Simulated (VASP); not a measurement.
Wanted: the native input for a VASP 6.6.1 run.

```yaml
Task: single point
Functional: PBE
Potentials_or_basis: VASP PAW PBE potentials, release 64 (Ba_sv, F, Zn, Sb_d_GW)
Cutoff: 700 eV
k_mesh: 6 × 6 × 3
Occupations: methfessel-paxton, width 0.0849 eV
Spin: no spin polarisation
Dipole_correction: no
Further_INCAR_settings: ALGO = Normal; EDIFF = 1e-06; NBANDS = 54
```

The structure of BaZnSbF lies in POSCAR:

```
BaZnSbF
1.0
    4.4218540000      0.0000000000      0.0000000000
    0.0000000000      4.4218540000      0.0000000000
    0.0000000000      0.0000000000      9.7425660000
Ba F Zn Sb
2 2 2 2
Direct
    0.7500000000      0.7500000000      0.3507900000
    0.2500000000      0.2500000000      0.6492100000
    0.2500000000      0.7500000000      0.5000000000
    0.7500000000      0.2500000000      0.5000000000
    0.2500000000      0.7500000000      0.0000000000
    0.7500000000      0.2500000000      0.0000000000
    0.2500000000      0.2500000000      0.1660400000
    0.7500000000      0.7500000000      0.8339600000
```

The input as run:

INCAR

```
SYSTEM = BaZnSbF
PREC = Accurate
ENCUT = 700
EDIFF = 1E-6
ISMEAR = 1
SIGMA = 0.0849
LREAL = .False.
LASPH = .True.
NELM = 120
ALGO = Normal
ISIF = 2
LWAVE = .False.
LCHARG = .False.
GGA = PE
NBANDS = 54
GGA_COMPAT = .False.
```

KPOINTS

```
Automatic mesh
0
Gamma
  6 6 3
  0 0 0
```

Potentials or basis: VASP PAW PBE potentials, release 64 (Ba_sv, F, Zn, Sb_d_GW).

Command:

```console
$ cat potpaw_PBE.64/Ba_sv/POTCAR potpaw_PBE.64/F/POTCAR potpaw_PBE.64/Zn/POTCAR potpaw_PBE.64/Sb_d_GW/POTCAR > POTCAR
$ mpirun -np 1 vasp_std > vasp.out
```

Results of the run:

```yaml
Pressure: 2.6 GPa
Largest_force: 0.300 eV/Å
Band_gap_on_the_k_mesh: zero (bands 44 and 45 overlap by 0.01 eV)
```

Caveat: semilocal functionals underestimate gaps, and a narrow one can read as zero; spin-orbit coupling is left out, which moves the levels of the heavy elements.

Wall time 16 min on 1 thread of AMD EPYC 7R43 64-Core Processor (Zen 3) (shared host), peak memory 0.54 GiB.
